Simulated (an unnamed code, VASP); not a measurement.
## PbO2: VASP beside the unnamed code

```
Pb O
1.0
     5.06570    0.00000    0.00000
     0.00000    5.06570    0.00000
     0.00000    0.00000    3.44922
Pb O
2 4
Direct
  0.00000 0.00000 0.00000
  0.50000 0.50000 0.50000
  0.30766 0.30766 0.00000
  0.19234 0.80766 0.50000
  0.80766 0.19234 0.50000
  0.69234 0.69234 0.00000
```

Alike in both runs: functional PBE; k mesh 4 × 4 × 6; occupations gaussian, width 0.1 eV; no spin polarisation.

The unnamed code relaxed the structure, and its values are those at the end. VASP's run is a single point on that final structure, the one shown.

```csv
,VASP,unnamed code
version,VASP 6.6.1,unnamed code
potentials or method,"VASP PAW PBE potentials, release 64 (Pb_d, O)","scalar-relativistic, plane waves, PAW"
plane-wave cutoff (eV),600,420
valence electrons in the cell,52,52
```

The unnamed code gave:

```
gap on the k mesh at the Fermi level (eV) : 0.16
least direct gap on the mesh (eV)         : 0.53
pressure (GPa)                            : 0.3
rms of the force components (eV/Å)        : 0.013
```

Problem. Which values does VASP return?

Solution. gap on the k mesh at the Fermi level (eV): 0.16; least direct gap on the mesh (eV): 0.52; pressure (GPa): 0.4; rms of the force components (eV/Å): 0.009.

Spin-orbit coupling is off throughout.

Run times:

|  | VASP | unnamed code |
| --- | --- | --- |
| wall time | not given | 18 s |
| run on | 1 core | 1 thread |
| processor | Intel Xeon 8259CL | Arm Neoverse V1 |
| launch command | `mpirun -np 1 vasp_std > vasp.out` | `dft run input.yaml --threads 1 --pin off --max-ram 2560MiB --backend cpu --events-out ev --progress --plain --runs-dir out` |

Each time is that of a single run on a host shared with other jobs, which can slow it. The unnamed code's time covers its whole relaxation, of 4 steps. The unnamed code was a development build.
